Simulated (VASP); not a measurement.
# TaS2 (r_r2.b) in VASP: single point with PBEsol+D4

Aim: the single point of TaS2 (r_r2.b) with PBEsol+D4.

All numbers are computed with VASP 6.6.1; they aren't measurements. Logs are shortened: lines on timing, memory, paths and dates and some standing lists are left out, and cuts for length are marked.

## (1) The cell of the first run

The cell holds a slab with vacuum, 3 atoms: a = 3.268 Å, b = 3.268 Å, c = 24.680 Å, α = 90.00°, β = 90.00°, γ = 120.00°.

## (2) Single point, PBEsol+D4

The input, INCAR:

```
PREC = Accurate ; ENCUT = 400
EDIFF = 1E-6 ; ISMEAR = 0
SIGMA = 0.04 ; LREAL = F
LASPH = T ; NELM = 120
ALGO = Normal ; ISIF = 2
LWAVE = F ; LCHARG = F
LDIPOL = T ; IDIPOL = 3
DIPOL = 0.5 0.5 0.638 ; GGA = PS
IVDW = 13 ; NBANDS = 18
GGA_COMPAT = F ; NELMDL = -8
```

The input, KPOINTS:

```
Automatic mesh
0
Gamma
  12 12 1
```

The input, POSCAR:

```
TaS2
1.0
    3.2677705840      0.0000000000      0.0000000000
   -1.6338852920      2.8299723394      0.0000000000
    0.0000000000      0.0000000000     24.6800000000
S Ta
2 1
Direct
    0.6666666667      0.3333333333      0.5747747202
    0.6666666667      0.3333333333      0.7016090715
    0.3333333333      0.6666666667      0.6380574222
```

Potentials or basis: VASP PAW PBE potentials, release 64 (S, Ta_pv).

The run is started by

```console
$ cat potpaw_PBE.64/S/POTCAR potpaw_PBE.64/Ta_pv/POTCAR > POTCAR
$ mpirun -np 1 vasp_std > vasp.out
```

OUTCAR:

```text
PREC = Accurate
   ENCUT = 400
   EDIFF = 1E-6
   ISMEAR = 0
   LREAL = F
   LASPH = T
   NELM = 120
   ISIF = 2
   GGA = PS
   IVDW = 13
   NELMDL = -8

 ion  position               nearest neighbor table
   1  0.667  0.333  0.575-   3 2.45   3 2.45   3 2.45
   2  0.667  0.333  0.702-   3 2.45   3 2.45   3 2.45
   3  0.333  0.667  0.638-   1 2.45   1 2.45   1 2.45   2 2.45   2 2.45   2 2.45

  LATTYP: Found a hexagonal cell.
 ALAT       =     3.2677705840
 C/A-ratio  =     7.5525497784

  Lattice vectors:

 A1 = (   3.2677705840,   0.0000000000,   0.0000000000)
 A2 = (  -1.6338852920,   2.8299723394,   0.0000000000)
 A3 = (   0.0000000000,   0.0000000000,  24.6800000000)

Analysis of symmetry for initial positions (statically):
=====================================================================
 Subroutine PRICEL returns:
 Original cell was already a primitive cell.

 Routine SETGRP: Setting up the symmetry group for a
 hexagonal supercell.

 Subroutine GETGRP returns: Found  6 space group operations
 (whereof  6 operations were pure point group operations)
 out of a pool of 24 trial point group operations.

The static configuration has the point symmetry C_3v.

Analysis of symmetry for dynamics (positions and initial velocities):
=====================================================================
 Subroutine PRICEL returns:
 Original cell was already a primitive cell.

 Routine SETGRP: Setting up the symmetry group for a
 hexagonal supercell.

 Subroutine GETGRP returns: Found  6 space group operations
 (whereof  6 operations were pure point group operations)
 out of a pool of 24 trial point group operations.

The dynamic configuration has the point symmetry C_3v.

 Subroutine INISYM returns: Found  6 space group operations
 (whereof  6 operations are pure point group operations),
 and found     1 'primitive' translations

----------------------------------------------------------------------------------------

                                     Primitive cell

  volume of cell :     228.2332

  direct lattice vectors                    reciprocal lattice vectors
     3.267770584  0.000000000  0.000000000     0.306019035  0.176680172  0.000000000
    -1.633885292  2.829972339  0.000000000     0.000000000  0.353360344  0.000000000
     0.000000000  0.000000000 24.680000000     0.000000000  0.000000000  0.040518639

  length of vectors
     3.267770584  3.267770584 24.680000000     0.353360344  0.353360344  0.040518639
[... 84 lines left out ...]
   ISYM   =      2    0-nonsym 1-usesym 2-fastsym
   POTIM  = 0.5000    time-step for ionic-motion
   TEBEG  =    0.0;   TEEND  =   0.0 temperature during run
   PSTRESS=    0.0 pullay stress
   NELECT =      23.0000    total number of electrons
   NUPDOWN=      -1.0000    fix difference up-down
   EMIN   =  10.00;   EMAX   =-10.00  energy-range for DOS
   EFERMI =   0.00;   METHOD = LEGACY
   ISMEAR =     0;   SIGMA  =   0.04  broadening in eV -4-tet -1-fermi 0-gaus
   EFERMI_NEDOS =   21; number of points for ismear=-14 and -15
   IALGO  =     38    algorithm
   IMIX   =      4    mixing-type and parameters
     AMIX     =   0.40;   BMIX     =  1.00
     AMIX_MAG =   1.60;   BMIX_MAG =  1.00
  volume/ion in A,a.u.               =      76.08       513.40
  Fermi-wavevector in a.u.,A,eV,Ry     =   0.761830  1.439649  7.896607  0.580384
  Thomas-Fermi vector in A             =   1.861156
   LORBIT       =      0    0 simple, 1 ext, 2 COOP (PROOUT), +10 PAW based schemes
   GGA     = PS    functional components
   LHFCALC =     F    Hartree Fock is set to
   AEXX    =    0.0000 exact exchange contribution
   IVDW    =    13    specifies the selected vdW correction
   LEPSILON=     F    determine dielectric tensor
   LRPA    =     F    only Hartree local field effects (RPA)
 non-spin polarized calculation
 Gauss-broadening in eV      SIGMA  =   0.04
  energy-cutoff  :      400.00
  volume of cell :      228.23
 maximum number of plane-waves:      4197
 NGX is ok and might be reduce to    24
   NGX = 11   NGY = 11   NGZ = 81

 dipolmoment           0.000000      0.000000     -0.000001 electrons x Angstroem

 number of electron      22.9999997 magnetization

 dipolmoment           0.000000      0.000000      0.000811 electrons x Angstroem

 Free energy of the ion-electron system (eV)
  ---------------------------------------------------
  ext. energy  EPLUGINS =         0.00000000
  ---------------------------------------------------
  free energy    TOTEN  =       -24.58730655 eV

  energy without entropy =      -24.58599477  energy(sigma->0) =      -24.58665066

 E-fermi :  -3.2893     XC(G=0):  -3.0412

 val. band max:       -3.2949658501   @ k =   0.2500   0.0000   0.0000
 cond. band min:      -3.1935141853   @ k =   0.3333   0.1667   0.0000
 fundamental gap:      0.1014516648
 Fermi energy:        -3.2892737750

 k-point     1 :       0.0000    0.0000    0.0000
  band No.  band energies     occupation
      1     -37.5975      2.00000
      2     -37.4367      2.00000
      3     -37.4367      2.00000
      4     -17.4274      2.00000
      5     -15.7933      2.00000
      6      -9.0278      2.00000
[... 376 lines left out ...]
      5     -15.0932      2.00000
      6      -8.3941      2.00000
[... 10 lines left out ...]
     17       3.8890      0.00000
     18       4.2013      0.00000

------------------------ aborting loop because EDIFF is reached ----------------------------------------

 vacuum level on the upper side and lower side of the slab       (xc-potential included)        -0.001        -0.016

  DFT-D4 for vdW energy calculation

  Edisp (eV):   -0.37377

  FORCE on cell =-STRESS in cart. coord.  units (eV):
  Direction    XX          YY          ZZ          XY          YZ          ZX
  --------------------------------------------------------------------------------------
  -------------------------------------------------------------------------------------
  Total       0.56668     0.56668     0.03737    -0.00000     0.00000     0.00000
  in kB       3.97805     3.97805     0.26235    -0.00000     0.00000     0.00000
  external pressure =        2.74 kB  Pullay stress =        0.00 kB

 VOLUME and BASIS-vectors are now :
 -----------------------------------------------------------------------------
  energy-cutoff  :      400.00
  volume of cell :      228.23
      direct lattice vectors                 reciprocal lattice vectors
     3.267770584  0.000000000  0.000000000     0.306019035  0.176680172  0.000000000
    -1.633885292  2.829972339  0.000000000     0.000000000  0.353360344  0.000000000
     0.000000000  0.000000000 24.680000000     0.000000000  0.000000000  0.040518639

 POSITION                                       TOTAL-FORCE (eV/Angst)
 -----------------------------------------------------------------------------------
      1.63389      0.94332     14.18544        -0.000000     -0.000000     -0.059864
      1.63389      0.94332     17.31571        -0.000000      0.000000     -0.022656
     -0.00000      1.88665     15.74726         0.000000     -0.000000      0.082519
 -----------------------------------------------------------------------------------
    total drift:                               -0.000000      0.000000     -0.000462

  FREE ENERGIE OF THE ION-ELECTRON SYSTEM (eV)
  ---------------------------------------------------
  free  energy   TOTEN  =       -24.9610756229 eV

  energy  without entropy=      -24.9597638484  energy(sigma->0) =      -24.96041974

 vacuum level on the upper side and lower side of the slab         2.654         2.639
```

OSZICAR:

```text
N       E                     dE             d eps       ncg     rms          rms(c)
DAV:   1     0.117647151068E+03    0.11765E+03   -0.93768E+03   852   0.769E+02
DAV:   2    -0.140174863860E+02   -0.13166E+03   -0.12922E+03   912   0.185E+02
DAV:   3    -0.258043671454E+02   -0.11787E+02   -0.11639E+02   980   0.556E+01
[... 18 lines left out ...]
DAV:  22    -0.245872839617E+02   -0.25121E-04   -0.67984E-07   752   0.342E-03    0.185E-03
DAV:  23    -0.245873010514E+02   -0.17090E-04   -0.58809E-07   732   0.272E-03    0.137E-03
DAV:  24    -0.245873042118E+02   -0.31604E-05   -0.90388E-08   702   0.141E-03    0.645E-04
DAV:  25    -0.245873060578E+02   -0.18460E-05   -0.47085E-08   674   0.721E-04    0.243E-04
DAV:  26    -0.245873065461E+02   -0.48822E-06   -0.79186E-09   484   0.329E-04
   1 F= -.24961076E+02 E0= -.24960420E+02  d E =-.131177E-02
```

stdout:

```text
POSCAR found type information on POSCAR S Ta
 POSCAR found :  2 types and       3 ions
 scaLAPACK will be used
 -----------------------------------------------------------------------------
|                                                                             |
|                                                                             |
|     You enforced a specific xc type in the INCAR file but a different       |
|     I HOPE YOU KNOW WHAT YOU ARE DOING!                                     |
|                                                                             |
 -----------------------------------------------------------------------------

 LDA part: xc-table for (Slater+PW92), standard interpolation
 POSCAR, INCAR and KPOINTS ok, starting setup
 FFT: planning ... GRIDC
 FFT: planning ... GRID_SOFT
 FFT: planning ... GRID
 WAVECAR not read
 entering main loop
```

It took 2.3 min on 1 thread of AMD EPYC 7R43 (Zen 3), shared host; peak memory 0.26 GiB.

What came out:

* Free energy: -24.9611 eV
* Largest force: 0.083 eV/Å
* Dispersion energy per atom: -0.125 eV

Forces on the atoms (eV/Å):
```
S    0.000  0.000 -0.060
S    0.000  0.000 -0.023
Ta   0.000  0.000  0.083
```

Levels at points of the mesh, in eV from the Fermi level:
```tsv
k point	band 8	band 9	band 10	band 11	band 12	band 13	band 14	band 15
(0.00, 0.00, 0.00)	-2.31	-1.61	-1.12	-1.12	0.96	3.49	3.49	3.57
(0.50, 0.00, 0.00)	-3.85	-2.85	-1.59	-1.05	-0.27	3.96	4.32	4.60
```

Caveat: the PAW data sets were made with another functional, which shifts forces and pressure a little; spin-orbit coupling is left out, which moves the levels of the heavy elements.
